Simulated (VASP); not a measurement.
Crystal: Nb.

```xyz
1
Lattice="-1.6350 1.6350 1.6350 1.6350 -1.6350 1.6350 1.6350 1.6350 -1.6350" Properties=species:S:1:pos:R:3 pbc="T T T"
Nb    0.0000    0.0000    0.0000
```

```yaml
Program: VASP 6.6.1
Task: relaxation of cell and atoms
Functional: PBEsol
Dispersion: D3(BJ)
Potentials_or_basis: VASP PAW PBE potentials, release 64 (Nb_sv)
Cutoff: 500 eV
k_mesh: 18 × 18 × 18
Occupations: gaussian, width 0.1 eV
Spin: no spin polarisation
```

At the start: pressure -7.1 GPa; volume 17.48 Å³/atom.

**Question.** How do energy, volume and symmetry change on relaxing?

**Answer.** Over 4 steps the energy falls by 15.5 meV/atom and the volume is 16.81 Å³/atom (-3.9 %); space group Im-3m (No. 229, to 0.1 Å) before and after.

The path:
| step | energy change (eV) | largest force (eV/Å) | pressure (GPa) | volume (Å³) |
| --- | --- | --- | --- | --- |
| 1 | 0.0000 | 0.0000 | -7.14 | 17.48 |
| 2 | 0.0438 | 0.0000 | 16.49 | 15.59 |
| 3 | -0.0155 | 0.0000 | -0.17 | 16.82 |
| 4 | -0.0155 | 0.0000 | -0.01 | 16.81 |

Final structure:
```cif
data_structure
_symmetry_space_group_name_H-M 'P 1'
_symmetry_Int_Tables_number 1
_cell_length_a 2.7949
_cell_length_b 2.7949
_cell_length_c 2.7949
_cell_angle_alpha 109.471
_cell_angle_beta 109.471
_cell_angle_gamma 109.471
_cell_volume 16.81
loop_
_atom_site_label
_atom_site_type_symbol
_atom_site_fract_x
_atom_site_fract_y
_atom_site_fract_z
_atom_site_occupancy
Nb1 Nb 0.00000 0.00000 0.00000 1
```

Caveat: the PAW data sets were made with another functional, which shifts forces and pressure a little.

Cost: the PBEsol+D3(BJ) cell relaxation behind this needed 83 s (wall time) on one MPI rank of Intel Xeon 8481C. Launch command: `mpirun -np 1 vasp_std > vasp.out`. The host was shared with other jobs, which can slow a run.
